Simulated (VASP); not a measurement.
The system is Ge3Pd.

```
CELL_PARAMETERS angstrom
4.14202 0.00000 0.00000
0.00000 4.14202 0.00000
0.00000 0.00000 4.14202
ATOMIC_POSITIONS crystal
Ge 0.00000 0.50000 0.50000
Ge 0.50000 0.00000 0.50000
Ge 0.50724 0.50724 0.00000
Pd 0.00000 0.00000 0.00000
```

| Property | Result |
| --- | --- |
| Program | VASP 6.6.1 |
| Task | relaxation of the atoms |
| Functional | PBE |
| Potentials or basis | VASP PAW PBE potentials, release 64 (Ge_d, Pd) |
| Cutoff | 520 eV |
| k mesh | 5 × 5 × 5 |
| Occupations | gaussian, width 0.05 eV |
| Spin | no spin polarisation |

At the start: pressure -0.3 GPa; volume 17.77 Å³/atom.

Task: Where does the relaxation end?

Result: Over 37 steps the energy falls by 10.8 meV/atom; space group Pm-3m (No. 221, to 0.1 Å) before, Amm2 (No. 38, to 0.1 Å).

The path:
```tsv
step	energy change (eV)	largest force (eV/Å)	pressure (GPa)
1	0.0000	0.0557	-0.27
2	-0.0004	0.0455	-0.27
3	-0.0010	0.0147	-0.26
4	-0.0010	0.0122	-0.26
5	-0.0010	0.0115	-0.26
6	-0.0011	0.0103	-0.28
7	-0.0013	0.0134	-0.31
8	-0.0015	0.0194	-0.25
9	-0.0016	0.0227	-0.26
10	-0.0019	0.0322	-0.23
11	-0.0031	0.0516	-0.18
12	-0.0068	0.0837	-0.02
13	-0.0168	0.1019	0.57
14	-0.0263	0.2794	2.57
15	-0.0266	0.1805	1.46
16	-0.0283	0.2169	1.92
17	-0.0283	0.2235	2.00
18	-0.0283	0.2240	2.01
19	-0.0283	0.2250	2.02
20	-0.0284	0.2271	2.04
21	-0.0284	0.2316	2.11
22	-0.0284	0.2310	2.11
23	-0.0286	0.2298	2.10
24	-0.0288	0.2276	2.11
25	-0.0294	0.2233	2.10
26	-0.0304	0.2151	2.10
27	-0.0323	0.1999	2.08
28	-0.0358	0.1714	2.06
29	-0.0410	0.0926	2.16
30	-0.0403	0.1196	2.47
31	-0.0426	0.0612	2.28
32	-0.0426	0.0645	2.28
33	-0.0429	0.0514	2.30
34	-0.0432	0.0134	2.36
35	-0.0432	0.0156	2.38
36	-0.0433	0.0137	2.36
37	-0.0433	0.0095	2.29
```

Final structure:
```
CELL_PARAMETERS angstrom
4.14202 0.00000 0.00000
0.00000 4.14202 0.00000
0.00000 0.00000 4.14202
ATOMIC_POSITIONS crystal
Ge 0.04508 0.53240 0.50000
Ge 0.53240 0.04508 0.50000
Ge 0.49468 0.49468 0.00000
Pd 0.93510 0.93510 0.00000
```

The PBE relaxation behind this (4 atoms in its input) took 17 min of wall time on one MPI rank of Intel Xeon Platinum 8259CL (Skylake/Cascade Lake). The command was `mpirun -np 1 vasp_std > vasp.out`. The host was shared, so the time is rough.
